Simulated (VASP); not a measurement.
# TaSe2 in VASP: single point with PBEsol+D4

Aim: the single point of TaSe2 with PBEsol+D4.

All numbers are computed with VASP 6.6.1; they aren't measurements. Logs are shortened: lines on timing, memory, paths and dates and some standing lists are left out, and cuts for length are marked.

## Step 1: The cell of the first run

The cell holds a slab with vacuum, 3 atoms: a = 3.382 Å, b = 3.382 Å, c = 21.540 Å, α = 90.00°, β = 90.00°, γ = 120.00°.

## Step 2: Single point, PBEsol+D4

The input, INCAR:

```
SYSTEM = TaSe2
PREC     = Accurate       ! precision mode
ENCUT    = 400            ! plane-wave cutoff, eV
EDIFF    = 1E-6           ! SCF threshold, eV
ISMEAR   = 0              ! smearing method
SIGMA    = 0.04           ! smearing width, eV
LREAL    = .False.        ! projectors in reciprocal space
LASPH    = .True.         ! aspherical terms in the spheres
NELM     = 120            ! most SCF steps
ALGO     = Normal         ! electronic algorithm
ISIF     = 2              ! what is computed and relaxed
LWAVE    = .False.        ! write WAVECAR
LCHARG   = .False.        ! write CHGCAR
LDIPOL   = .True.       
IDIPOL   = 3            
DIPOL    = 0.5 0.5 0.427
GGA      = PS             ! functional
IVDW     = 13             ! dispersion correction
NBANDS   = 18             ! bands
GGA_COMPAT= .False.      
NELMDL   = -8
```

The input, KPOINTS:

```
Automatic mesh
0
Gamma
  12 12 1
  0 0 0
```

The input, POSCAR:

```
TaSe2
1.0
    3.3815271938      0.0000000000      0.0000000000
   -1.6907635969      2.9284884534      0.0000000000
    0.0000000000      0.0000000000     21.5400000000
Se Ta
2 1
Direct
    0.6666666667      0.3333333333      0.3489822996
    0.6666666667      0.3333333333      0.5046853439
    0.3333333333      0.6666666667      0.4269819564
```

Potentials or basis: VASP PAW PBE potentials, release 64 (Se, Ta_pv).

On the command line:

```
> cat potpaw_PBE.64/Se/POTCAR potpaw_PBE.64/Ta_pv/POTCAR > POTCAR
> mpirun -np 1 vasp_std > vasp.out
```

OUTCAR:

```text
SYSTEM = TaSe2
   PREC = Accurate
   ENCUT = 400
   EDIFF = 1E-6
   ISMEAR = 0
   LREAL = .False.
   LASPH = .True.
   NELM = 120
   ISIF = 2
   GGA = PS
   IVDW = 13
   NELMDL = -8

 ion  position               nearest neighbor table
   1  0.667  0.333  0.349-   3 2.58   3 2.58   3 2.58
   2  0.667  0.333  0.505-   3 2.57   3 2.57   3 2.57
   3  0.333  0.667  0.427-   2 2.57   2 2.57   2 2.57   1 2.58   1 2.58   1 2.58

  LATTYP: Found a hexagonal cell.
 ALAT       =     3.3815271938
 C/A-ratio  =     6.3699029360

  Lattice vectors:

 A1 = (   3.3815271938,   0.0000000000,   0.0000000000)
 A2 = (  -1.6907635969,   2.9284884534,   0.0000000000)
 A3 = (   0.0000000000,   0.0000000000,  21.5400000000)

Analysis of symmetry for initial positions (statically):
=====================================================================
 Subroutine PRICEL returns:
 Original cell was already a primitive cell.

 Routine SETGRP: Setting up the symmetry group for a
 hexagonal supercell.

 Subroutine GETGRP returns: Found  6 space group operations
 (whereof  6 operations were pure point group operations)
 out of a pool of 24 trial point group operations.

The static configuration has the point symmetry C_3v.

Analysis of symmetry for dynamics (positions and initial velocities):
=====================================================================
 Subroutine PRICEL returns:
 Original cell was already a primitive cell.

 Routine SETGRP: Setting up the symmetry group for a
 hexagonal supercell.

 Subroutine GETGRP returns: Found  6 space group operations
 (whereof  6 operations were pure point group operations)
 out of a pool of 24 trial point group operations.

The dynamic configuration has the point symmetry C_3v.

 Subroutine INISYM returns: Found  6 space group operations
 (whereof  6 operations are pure point group operations),
 and found     1 'primitive' translations

----------------------------------------------------------------------------------------

                                     Primitive cell

  volume of cell :     213.3055

  direct lattice vectors                    reciprocal lattice vectors
     3.381527194  0.000000000  0.000000000     0.295724370  0.170736545  0.000000000
    -1.690763597  2.928488453  0.000000000     0.000000000  0.341473090  0.000000000
     0.000000000  0.000000000 21.540000000     0.000000000  0.000000000  0.046425255

  length of vectors
     3.381527194  3.381527194 21.540000000     0.341473090  0.341473090  0.046425255

  position of ions in fractional coordinates (direct lattice)
     0.666666667  0.333333333  0.348982300
[... 84 lines left out ...]
   PSTRESS=    0.0 pullay stress
   NELECT =      23.0000    total number of electrons
   NUPDOWN=      -1.0000    fix difference up-down
   EMIN   =  10.00;   EMAX   =-10.00  energy-range for DOS
   EFERMI =   0.00;   METHOD = LEGACY
   ISMEAR =     0;   SIGMA  =   0.04  broadening in eV -4-tet -1-fermi 0-gaus
   EFERMI_NEDOS =   21; number of points for ismear=-14 and -15
   IALGO  =     38    algorithm
   IMIX   =      4    mixing-type and parameters
     AMIX     =   0.40;   BMIX     =  1.00
     AMIX_MAG =   1.60;   BMIX_MAG =  1.00
  volume/ion in A,a.u.               =      71.10       479.82
  Fermi-wavevector in a.u.,A,eV,Ry     =   0.779202  1.472478  8.260856  0.607156
  Thomas-Fermi vector in A             =   1.882257
   LORBIT       =      0    0 simple, 1 ext, 2 COOP (PROOUT), +10 PAW based schemes
   GGA     = PS    functional components
   LHFCALC =     F    Hartree Fock is set to
   AEXX    =    0.0000 exact exchange contribution
   IVDW    =    13    specifies the selected vdW correction
   LEPSILON=     F    determine dielectric tensor
   LRPA    =     F    only Hartree local field effects (RPA)
 non-spin polarized calculation
 Gauss-broadening in eV      SIGMA  =   0.04
  energy-cutoff  :      400.00
  volume of cell :      213.31
 maximum number of plane-waves:      3959
 NGX is ok and might be reduce to    24
   NGX = 11   NGY = 11   NGZ = 71

 dipolmoment           0.000000      0.000000      0.000149 electrons x Angstroem

 number of electron      23.0000002 magnetization

 dipolmoment           0.000000      0.000000     -0.000633 electrons x Angstroem

 Free energy of the ion-electron system (eV)
  ---------------------------------------------------
  ext. energy  EPLUGINS =         0.00000000
  ---------------------------------------------------
  free energy    TOTEN  =       -22.66610651 eV

  energy without entropy =      -22.66428788  energy(sigma->0) =      -22.66519720

 E-fermi :  -2.5506     XC(G=0):  -3.6333

 val. band max:       -2.5742747897   @ k =   0.2500   0.1667   0.0000
 cond. band min:      -2.4521182524   @ k =   0.1667   0.0833   0.0000
 fundamental gap:      0.1221565374
 Fermi energy:        -2.5505652227

 k-point     1 :       0.0000    0.0000    0.0000
  band No.  band energies     occupation
      1     -36.9618      2.00000
      2     -36.8485      2.00000
      3     -36.8485      2.00000
      4     -16.7583      2.00000
      5     -15.4945      2.00000
      6      -8.1769      2.00000
[... 376 lines left out ...]
      5     -14.5946      2.00000
      6      -7.3190      2.00000
[... 10 lines left out ...]
     17       3.7472      0.00000
     18       4.3188      0.00000

------------------------ aborting loop because EDIFF is reached ----------------------------------------

 vacuum level on the upper side and lower side of the slab       (xc-potential included)        -0.226        -0.215

  DFT-D4 for vdW energy calculation

  Edisp (eV):   -0.42444

  FORCE on cell =-STRESS in cart. coord.  units (eV):
  Direction    XX          YY          ZZ          XY          YZ          ZX
  --------------------------------------------------------------------------------------
  -------------------------------------------------------------------------------------
  Total       0.80277     0.80277     0.14236    -0.00000     0.00000     0.00000
  in kB       6.02974     6.02974     1.06926    -0.00000     0.00000     0.00000
  external pressure =        4.38 kB  Pullay stress =        0.00 kB

 VOLUME and BASIS-vectors are now :
 -----------------------------------------------------------------------------
  energy-cutoff  :      400.00
  volume of cell :      213.31
      direct lattice vectors                 reciprocal lattice vectors
     3.381527194  0.000000000  0.000000000     0.295724370  0.170736545  0.000000000
    -1.690763597  2.928488453  0.000000000     0.000000000  0.341473090  0.000000000
     0.000000000  0.000000000 21.540000000     0.000000000  0.000000000  0.046425255

 POSITION                                       TOTAL-FORCE (eV/Angst)
 -----------------------------------------------------------------------------------
      1.69076      0.97616      7.51708        -0.000000      0.000000     -0.014697
      1.69076      0.97616     10.87092        -0.000000     -0.000000      0.084843
     -0.00000      1.95233      9.19719         0.000000      0.000000     -0.070145
 -----------------------------------------------------------------------------------
    total drift:                                0.000000     -0.000000     -0.000161

  FREE ENERGIE OF THE ION-ELECTRON SYSTEM (eV)
  ---------------------------------------------------
  free  energy   TOTEN  =       -23.0905495621 eV

  energy  without entropy=      -23.0887309322  energy(sigma->0) =      -23.08964025

 vacuum level on the upper side and lower side of the slab         2.680         2.689
```

stdout:

```text
POSCAR found type information on POSCAR SeTa
 POSCAR found :  2 types and       3 ions
 scaLAPACK will be used
 -----------------------------------------------------------------------------
|                                                                             |
|                                                                             |
|     You enforced a specific xc type in the INCAR file but a different       |
|     I HOPE YOU KNOW WHAT YOU ARE DOING!                                     |
|                                                                             |
 -----------------------------------------------------------------------------

 LDA part: xc-table for (Slater+PW92), standard interpolation
 POSCAR, INCAR and KPOINTS ok, starting setup
 FFT: planning ... GRIDC
 FFT: planning ... GRID_SOFT
 FFT: planning ... GRID
 WAVECAR not read
 entering main loop
```

Wall time 65 s (1 thread of Intel Xeon 8481C, shared host); peak memory 0.28 GiB.

Results:

```
Free energy                : -23.0905 eV
Largest force              : 0.085 eV/Å
Band gap on the k mesh     : zero (an odd number of electrons rules out a gap without spin polarisation)
Dispersion energy per atom : -0.141 eV
```

Forces in eV/Å, atoms in the order of the input:
```
Se   0.000  0.000 -0.015
Se   0.000  0.000  0.085
Ta   0.000  0.000 -0.070
```

Levels at points of the mesh, in eV from the Fermi level:
```
           k point  band 9  band 10  band 11  band 12  band 13  band 14
(0.00, 0.00, 0.00)   -1.69    -0.67    -0.67     0.60     3.46     3.46
(0.50, 0.00, 0.00)   -2.44    -1.60    -0.70    -0.38     3.47     3.75
```

Caveat: the PAW data sets were made with another functional, which shifts forces and pressure a little; spin-orbit coupling is left out, which moves the levels of the heavy elements; an odd number of electrons without spin polarisation forces a metal; a magnetic or distorted state may lie lower.

The gap in the log of VASP goes by the Fermi energy; the results here count the filled bands.